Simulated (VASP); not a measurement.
NbP: single point with PBEsol

Crystal: NbP.

```
Nb P
1.0
    -3.32025    0.00000    0.00000
     0.00000   -3.32025    0.00000
    -0.66405    0.00000   11.29039
Nb P
4 4
Cartesian
  0.0000 0.0000 6.5923
  -1.6601 -1.6601 0.9471
  -1.6601 0.0000 3.7697
  0.0000 -1.6601 9.4149
  -3.3203 0.0000 1.8758
  -1.6601 -1.6601 7.5210
  -3.3203 -1.6601 4.6984
  -1.6601 0.0000 10.3436
```

This cell differs from its parent crystal: the part above a cut slid along it.

- Program: VASP 6.6.1
- Task: single point
- Functional: PBEsol
- Potentials or basis: VASP PAW PBE potentials, release 64 (Nb_sv, P)
- Cutoff: 520 eV
- k mesh: 14 × 14 × 4
- Occupations: gaussian, width 0.15 eV
- Spin: no spin polarisation
- Dipole correction: no
- Further INCAR settings: ALGO = Fast; EDIFF = 1e-06; NBANDS = 46

The pressure is -0.4 GPa. The largest force is 1.238 eV/Å and the band gap on the k mesh is zero (bands 36 and 37 overlap by 0.12 eV).

Forces on the atoms (eV/Å):
```
Nb  -0.094  0.000 -0.134
Nb   1.231  0.000 -0.123
Nb  -0.128  0.000 -0.031
Nb  -0.528  0.000 -0.266
P    0.225  0.000  0.200
P    0.003  0.000 -0.025
P    0.049  0.000  0.056
P   -0.759  0.000  0.323
```

Stress tensor (GPa, compression positive):
```
-0.78  0.00  3.94
 0.00 -1.28  0.00
 3.94  0.00  0.91
```

Levels at points of the mesh, in eV from the Fermi level:
| k point | band 33 | band 34 | band 35 | band 36 | band 37 | band 38 | band 39 | band 40 |
| --- | --- | --- | --- | --- | --- | --- | --- | --- |
| (0.00, 0.00, 0.00) | -1.46 | -1.13 | -0.62 | -0.36 | 0.82 | 1.05 | 1.23 | 1.53 |
| (0.50, 0.00, 0.00) | -1.53 | -1.37 | -0.31 | -0.28 | -0.05 | 0.03 | 1.30 | 1.91 |
| (0.00, 0.50, 0.00) | -1.65 | -1.50 | -0.39 | -0.16 | 0.23 | 0.37 | 1.18 | 1.47 |
| (0.50, 0.50, 0.00) | -1.02 | -0.50 | -0.47 | 0.00 | 2.76 | 3.01 | 3.07 | 3.11 |
| (0.00, 0.00, 0.50) | -1.07 | -1.02 | -0.90 | -0.48 | 0.85 | 0.97 | 1.31 | 1.50 |
| (0.50, 0.00, 0.50) | -1.60 | -1.32 | -0.45 | -0.20 | -0.03 | 0.15 | 1.17 | 1.66 |
| (0.00, 0.50, 0.50) | -1.79 | -1.54 | -0.25 | -0.18 | 0.20 | 0.36 | 1.09 | 1.35 |
| (0.50, 0.50, 0.50) | -1.02 | -0.48 | -0.45 | 0.02 | 2.75 | 3.03 | 3.05 | 3.07 |

It took 57 min on 1 thread of Oxide Virtual Turin-like Processor, with other jobs on the host, peak memory 0.94 GiB.

Caveat: the cell differs from its parent crystal (the part above a cut slid along it); the PAW data sets were made with another functional, which shifts forces and pressure a little.
